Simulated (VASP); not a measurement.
The system is Ge.

```xyz
2
Lattice="4.0007 0.0000 0.0000 2.0003 3.4647 0.0000 2.0003 1.1549 3.2665" Properties=species:S:1:pos:R:3 pbc="T T T"
Ge    0.0000    0.0000    0.0000
Ge    2.0003    1.1549    0.8166
```

Base run:

| Quantity | Value |
| --- | --- |
| Program | VASP 6.6.1 |
| Functional | r2SCAN |
| Potentials or basis | VASP PAW PBE potentials, release 64 (Ge_d) |
| Cutoff | 550 eV |
| k mesh | 6 × 6 × 6 |
| Occupations | gaussian, width 0.01 eV |
| Spin | no spin polarisation |

Its results: band gap on the k mesh 0.41 eV; pressure 0.7 GPa.

Q: The run is repeated on the same cell with these changes: functional from r2SCAN to PBE; cutoff from 550 eV to 500 eV. What comes out?

A: Band gap on the k mesh 0.04 eV; pressure 3.3 GPa.

Caveats: the PAW data sets were made with another functional, which shifts forces and pressure a little (at least some runs); the cell stands under pressure (at least some runs).

A k mesh can miss the band edges.

Wall-clock times with 2 atoms in the input: PBE single point, 16 s; r2SCAN single point, 37 s. They ran on one MPI rank of Intel Xeon (Emerald Rapids). The times give a sense of scale, and aren't a controlled comparison. The hosts were shared with other jobs, which can slow a run.
